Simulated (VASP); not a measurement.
# MgF2 (P4_2/mnm) in VASP: single point with PBE

Aim: the single point of MgF2 with PBE.

Program: VASP 6.6.1. These are calculated values, not measurements. Logs are shortened: lines on timing, memory, paths and dates and some standing lists are left out, and cuts for length are marked.

### 1 The cell of the first run

Symmetry: P4_2/mnm, No. 136, tetragonal system. The conventional cell has a = 4.625 Å, b = 4.625 Å, c = 3.037 Å, α = 90.00°, β = 90.00°, γ = 90.00°. Mg (site symmetry mmm) has 6 F at 1.98 to 1.99 Å within 2.6 Å. F (site symmetry m2m) has 3 Mg at 1.98 to 1.99 Å and 1 F at 2.58 Å within 2.6 Å.

### 2 Single point, PBE

Contents of INCAR:

```
SYSTEM = MgF2
  PREC = Accurate
  ENCUT = 840
  EDIFF = 1E-6
  ISMEAR = 0
  SIGMA = 0.02
  LREAL = .False.
  LASPH = .True.
  NELM = 120
  ALGO = Normal
  ISIF = 2
  LWAVE = .False.
  LCHARG = .False.
  GGA = PE
  NBANDS = 33
  GGA_COMPAT = .False.
```

Contents of KPOINTS:

```
Automatic mesh
0
Gamma
  4 4 6
  0 0 0
```

Contents of POSCAR:

```
MgF2
1.0
    4.6250000000      0.0000000000      0.0000000000
    0.0000000000      4.6250000000      0.0000000000
    0.0000000000      0.0000000000      3.0367400000
Mg F
2 4
Direct
    0.0000000000      0.0000000000      0.0000000000
    0.5000000000      0.5000000000      0.5000000000
    0.3030000000      0.3030000000      0.0000000000
    0.1970000000      0.8030000000      0.5000000000
    0.6970000000      0.6970000000      0.0000000000
    0.8030000000      0.1970000000      0.5000000000
```

Potentials or basis: VASP PAW PBE potentials, release 64 (Mg_sv, F).

Started as:

```
cat potpaw_PBE.64/Mg_sv/POTCAR potpaw_PBE.64/F/POTCAR > POTCAR
mpirun -np 1 vasp_std > vasp.out
```

OUTCAR:

```text
SYSTEM = MgF2
   PREC = Accurate
   ENCUT = 840
   EDIFF = 1E-6
   ISMEAR = 0
   LREAL = .False.
   LASPH = .True.
   NELM = 120
   ISIF = 2
   GGA = PE

 ion  position               nearest neighbor table
   1  0.000  0.000  0.000-   3 1.98   5 1.98   4 1.99   6 1.99   4 1.99   6 1.99
   2  0.500  0.500  0.500-   4 1.98   6 1.98   5 1.99   3 1.99   3 1.99   5 1.99
   3  0.303  0.303  0.000-   1 1.98   2 1.99   2 1.99
   4  0.197  0.803  0.500-   2 1.98   1 1.99   1 1.99
   5  0.697  0.697  0.000-   1 1.98   2 1.99   2 1.99
   6  0.803  0.197  0.500-   2 1.98   1 1.99   1 1.99

  LATTYP: Found a simple tetragonal cell.
 ALAT       =     4.6250000000
 C/A-ratio  =     0.6565924324

  Lattice vectors:

 A1 = (   4.6250000000,   0.0000000000,   0.0000000000)
 A2 = (   0.0000000000,   4.6250000000,   0.0000000000)
 A3 = (   0.0000000000,   0.0000000000,   3.0367400000)

Analysis of symmetry for initial positions (statically):
=====================================================================
 Subroutine PRICEL returns:
 Original cell was already a primitive cell.

 Routine SETGRP: Setting up the symmetry group for a
 simple tetragonal supercell.

 Subroutine GETGRP returns: Found 16 space group operations
 (whereof  8 operations were pure point group operations)
 out of a pool of 16 trial point group operations.

The static configuration has the point symmetry D_2h.
 The point group associated with its full space group is D_4h.

Analysis of symmetry for dynamics (positions and initial velocities):
=====================================================================
 Subroutine PRICEL returns:
 Original cell was already a primitive cell.

 Routine SETGRP: Setting up the symmetry group for a
 simple tetragonal supercell.

 Subroutine GETGRP returns: Found 16 space group operations
 (whereof  8 operations were pure point group operations)
 out of a pool of 16 trial point group operations.

The dynamic configuration has the point symmetry D_2h.
 The point group associated with its full space group is D_4h.

 Subroutine INISYM returns: Found 16 space group operations
 (whereof  8 operations are pure point group operations),
 and found     1 'primitive' translations

----------------------------------------------------------------------------------------

                                     Primitive cell

  volume of cell :      64.9578

  direct lattice vectors                    reciprocal lattice vectors
     4.625000000  0.000000000  0.000000000     0.216216216  0.000000000  0.000000000
     0.000000000  4.625000000  0.000000000     0.000000000  0.216216216  0.000000000
     0.000000000  0.000000000  3.036740000     0.000000000  0.000000000  0.329300500

  length of vectors
     4.625000000  4.625000000  3.036740000     0.216216216  0.216216216  0.329300500

  position of ions in fractional coordinates (direct lattice)
     0.000000000  0.000000000  0.000000000
     0.500000000  0.500000000  0.500000000
     0.303000000  0.303000000  0.000000000
     0.197000000  0.803000000  0.500000000
     0.697000000  0.697000000  0.000000000
     0.803000000  0.197000000  0.500000000

  ion indices of the primitive-cell ions
   primitive index   ion index
                 1           1
                 2           2
                 3           3
                 4           4
                 5           5
                 6           6

----------------------------------------------------------------------------------------

 KPOINTS: Automatic mesh

Automatic generation of k-mesh.
 Grid dimensions read from file:
 generate k-points for:    4    4    6

 Generating k-lattice:

  Cartesian coordinates                     Fractional coordinates (reciprocal lattice)
     0.054054054  0.000000000  0.000000000     0.250000000  0.000000000  0.000000000
     0.000000000  0.054054054  0.000000000     0.000000000  0.250000000  0.000000000
     0.000000000  0.000000000  0.054883417     0.000000000  0.000000000  0.166666667

  Length of vectors
     0.054054054  0.054054054  0.054883417

  Shift w.r.t. Gamma in fractional coordinates (k-lattice)
     0.000000000  0.000000000  0.000000000

 Subroutine IBZKPT returns following result:
 ===========================================

 Found     24 irreducible k-points:

 Following reciprocal coordinates:
            Coordinates               Weight
  0.000000  0.000000  0.000000      1.000000
  0.250000  0.000000  0.000000      4.000000
  0.500000  0.000000  0.000000      2.000000
  0.250000  0.250000  0.000000      4.000000
  0.500000  0.250000  0.000000      4.000000
  0.500000  0.500000  0.000000      1.000000
[... 16 lines left out ...]
  0.500000  0.250000  0.500000      4.000000
  0.500000  0.500000  0.500000      1.000000
   k-points           NKPTS =     24   k-points in BZ     NKDIM =     24   number of bands    NBANDS=     33
   number of dos      NEDOS =    301   number of ions     NIONS =      6
   total plane-waves  NPLWV =  69120
   dimension x,y,z NGX =    48 NGY =   48 NGZ =   30
   dimension x,y,z NGXF=    96 NGYF=   96 NGZF=   60
   ions per type =               2   4
   NGX,Y,Z   is equivalent  to a cutoff of  17.25, 17.25, 16.42 a.u.
   NGXF,Y,Z  is equivalent  to a cutoff of  34.51, 34.51, 32.85 a.u.
 SYSTEM =  MgF2
   PREC   = accura    normal or accurate (medium, high low for compatibility)
   ISTART =      0    job   : 0-new  1-cont  2-samecut
   ICHARG =      2    charge: 1-file 2-atom 10-const
   ISPIN  =      1    spin polarized calculation?
   LNONCOLLINEAR =      F non collinear calculations
   LSORBIT =      F    spin-orbit coupling
   LASPH  =      T    aspherical Exc in radial PAW
   ENCUT  =  840.0 eV  61.74 Ry    7.86 a.u.  10.93 10.93  7.18*2*pi/ulx,y,z
   NELM   =    120;   NELMIN=  2; NELMDL= -5     # of ELM steps
   EDIFF  = 0.1E-05   stopping-criterion for ELM
   LREAL  =      F    real-space projection
   EDIFFG = 0.1E-04   stopping-criterion for IOM
   NSW    =      0    number of steps for IOM
   IBRION =     -1    ionic relax: 0-MD 1-quasi-New 2-CG
   NFREE  =      0    steps in history (QN), initial steepest desc. (CG)
   ISIF   =      2    stress and relaxation
   ISYM   =      2    0-nonsym 1-usesym 2-fastsym
   POTIM  = 0.5000    time-step for ionic-motion
   TEBEG  =    0.0;   TEEND  =   0.0 temperature during run
   PSTRESS=    0.0 pullay stress
   NELECT =      48.0000    total number of electrons
   NUPDOWN=      -1.0000    fix difference up-down
   EMIN   =  10.00;   EMAX   =-10.00  energy-range for DOS
   EFERMI =   0.00;   METHOD = LEGACY
   ISMEAR =     0;   SIGMA  =   0.02  broadening in eV -4-tet -1-fermi 0-gaus
   EFERMI_NEDOS =   21; number of points for ismear=-14 and -15
   IALGO  =     38    algorithm
   IMIX   =      4    mixing-type and parameters
     AMIX     =   0.40;   BMIX     =  1.00
     AMIX_MAG =   1.60;   BMIX_MAG =  1.00
  volume/ion in A,a.u.               =      10.83        73.06
  Fermi-wavevector in a.u.,A,eV,Ry     =   1.480056  2.796901 29.804466  2.190566
  Thomas-Fermi vector in A             =   2.594138
   LORBIT       =      0    0 simple, 1 ext, 2 COOP (PROOUT), +10 PAW based schemes
   GGA     = PE    functional components
   LHFCALC =     F    Hartree Fock is set to
   AEXX    =    0.0000 exact exchange contribution
   IVDW    =     0    specifies the selected vdW correction
   LEPSILON=     F    determine dielectric tensor
   LRPA    =     F    only Hartree local field effects (RPA)
 non-spin polarized calculation
 Gauss-broadening in eV      SIGMA  =   0.02
  energy-cutoff  :      840.00
  volume of cell :       64.96
 maximum number of plane-waves:      3620
 NGX is ok and might be reduce to    48

 number of electron      48.0000012 magnetization

 Free energy of the ion-electron system (eV)
  ---------------------------------------------------
  ext. energy  EPLUGINS =         0.00000000
  ---------------------------------------------------
  free energy    TOTEN  =       -31.43292928 eV

  energy without entropy =      -31.43292928  energy(sigma->0) =      -31.43292928

 E-fermi :  -1.0799     XC(G=0):  -9.9302

 val. band max:       -1.3430146922   @ k =   0.0000   0.0000   0.0000
 cond. band min:       5.8162539482   @ k =   0.0000   0.0000   0.0000
 fundamental gap:      7.1592686405
 Fermi energy:        -1.0799006503

 k-point     1 :       0.0000    0.0000    0.0000
  band No.  band energies     occupation
      1     -72.1109      2.00000
      2     -72.1095      2.00000
      3     -38.8924      2.00000
      4     -38.8924      2.00000
      5     -38.8663      2.00000
      6     -38.8663      2.00000
[... 25 lines left out ...]
     32      17.2362      0.00000
     33      17.2362      0.00000

 k-point     2 :       0.2500    0.0000    0.0000
  band No.  band energies     occupation
      1     -72.1106      2.00000
      2     -72.1097      2.00000
      3     -38.8908      2.00000
      4     -38.8907      2.00000
      5     -38.8679      2.00000
      6     -38.8679      2.00000
[... 25 lines left out ...]
     32      16.7493      0.00000
     33      17.3206      0.00000

 k-point     3 :       0.5000    0.0000    0.0000
  band No.  band energies     occupation
      1     -72.1102      2.00000
      2     -72.1102      2.00000
      3     -38.8889      2.00000
      4     -38.8889      2.00000
      5     -38.8699      2.00000
      6     -38.8699      2.00000
[... 25 lines left out ...]
     32      16.3155      0.00000
     33      17.1646      0.00000

 k-point     4 :       0.2500    0.2500    0.0000
  band No.  band energies     occupation
      1     -72.1105      2.00000
      2     -72.1100      2.00000
      3     -38.8928      2.00000
      4     -38.8890      2.00000
      5     -38.8699      2.00000
      6     -38.8660      2.00000
[... 673 lines left out ...]
     32      15.2093      0.00000
     33      15.5573      0.00000

 k-point    23 :       0.5000    0.2500    0.5000
  band No.  band energies     occupation
      1     -72.1078      2.00000
      2     -72.1078      2.00000
      3     -38.9093      2.00000
      4     -38.9093      2.00000
      5     -38.8779      2.00000
      6     -38.8779      2.00000
[... 25 lines left out ...]
     32      14.3558      0.00000
     33      16.1534      0.00000

 k-point    24 :       0.5000    0.5000    0.5000
  band No.  band energies     occupation
      1     -72.1077      2.00000
      2     -72.1077      2.00000
      3     -38.9085      2.00000
      4     -38.9085      2.00000
      5     -38.8780      2.00000
      6     -38.8780      2.00000
[... 25 lines left out ...]
     32      13.8344      0.00000
     33      16.7580      0.00000

------------------------ aborting loop because EDIFF is reached ----------------------------------------

  FORCE on cell =-STRESS in cart. coord.  units (eV):
  Direction    XX          YY          ZZ          XY          YZ          ZX
  --------------------------------------------------------------------------------------
  -------------------------------------------------------------------------------------
  Total        1.9375605      1.9375605      2.4413374      0.0000000      0.0000000      0.0000000
  in kB       47.7897522     47.7897522     60.2153616      0.0000000      0.0000000      0.0000000
  external PRESSURE =      51.9316220 kB  Pullay stress =       0.0000000 kB

 VOLUME and BASIS-vectors are now :
 -----------------------------------------------------------------------------
  energy-cutoff  :      840.00
  volume of cell :       64.96
      direct lattice vectors                 reciprocal lattice vectors
     4.625000000  0.000000000  0.000000000     0.216216216  0.000000000  0.000000000
     0.000000000  4.625000000  0.000000000     0.000000000  0.216216216  0.000000000
     0.000000000  0.000000000  3.036740000     0.000000000  0.000000000  0.329300500

 POSITION                                       TOTAL-FORCE (eV/Angst)
 -----------------------------------------------------------------------------------
      0.00000      0.00000      0.00000         0.000000      0.000000      0.000000
      2.31250      2.31250      1.51837         0.000000      0.000000      0.000000
      1.40137      1.40137      0.00000        -0.036961     -0.036961      0.000000
      0.91113      3.71387      1.51837         0.036961     -0.036961      0.000000
      3.22363      3.22363      0.00000         0.036961      0.036961      0.000000
      3.71387      0.91113      1.51837        -0.036961      0.036961      0.000000
 -----------------------------------------------------------------------------------
    total drift:                               -0.000000      0.000000     -0.000000

  FREE ENERGIE OF THE ION-ELECTRON SYSTEM (eV)
  ---------------------------------------------------
  free  energy   TOTEN  =       -31.4329292818 eV

  energy  without entropy=      -31.4329292818  energy(sigma->0) =      -31.43292928
```

Run time: 72 s. Hardware: 1 thread of Intel Xeon Platinum 8259CL at 2.50GHz (Skylake/Cascade Lake), shared host; peak memory 0.28 GiB.

What came out:

- Free energy: -31.4329 eV
- Pressure: 5.2 GPa
- Largest force: 0.052 eV/Å
- Band gap on the k mesh: 7.16 eV

Forces on the atoms (eV/Å):
```
Mg   0.000  0.000  0.000
Mg   0.000  0.000  0.000
F   -0.037 -0.037  0.000
F    0.037 -0.037  0.000
F    0.037  0.037  0.000
F   -0.037  0.037  0.000
```

Stress tensor (GPa, compression positive):
```
4.78 0.00 0.00
0.00 4.78 0.00
0.00 0.00 6.02
```

Levels at points of the mesh, in eV from the valence-band top:
| k point | band 21 | band 22 | band 23 | band 24 | band 25 | band 26 | band 27 | band 28 |
| --- | --- | --- | --- | --- | --- | --- | --- | --- |
| (0.00, 0.00, 0.00) | -0.72 | -0.32 | -0.32 | 0.00 | 7.16 | 12.32 | 12.32 | 13.85 |
| (0.50, 0.00, 0.00) | -0.97 | -0.97 | -0.38 | -0.38 | 9.57 | 9.57 | 13.58 | 13.58 |
| (0.50, 0.50, 0.00) | -0.95 | -0.95 | -0.79 | -0.79 | 11.29 | 11.29 | 11.35 | 11.35 |
| (0.00, 0.00, 0.50) | -1.15 | -1.15 | -0.86 | -0.86 | 11.93 | 11.93 | 15.04 | 15.04 |
| (0.50, 0.00, 0.50) | -0.74 | -0.74 | -0.67 | -0.67 | 12.81 | 12.81 | 13.56 | 13.56 |
| (0.50, 0.50, 0.50) | -0.62 | -0.62 | -0.49 | -0.49 | 13.38 | 13.38 | 13.39 | 13.39 |

Caveat: the cell stands under pressure. Expect the measured gap to be larger: semilocal functionals such as PBE lack the derivative discontinuity.
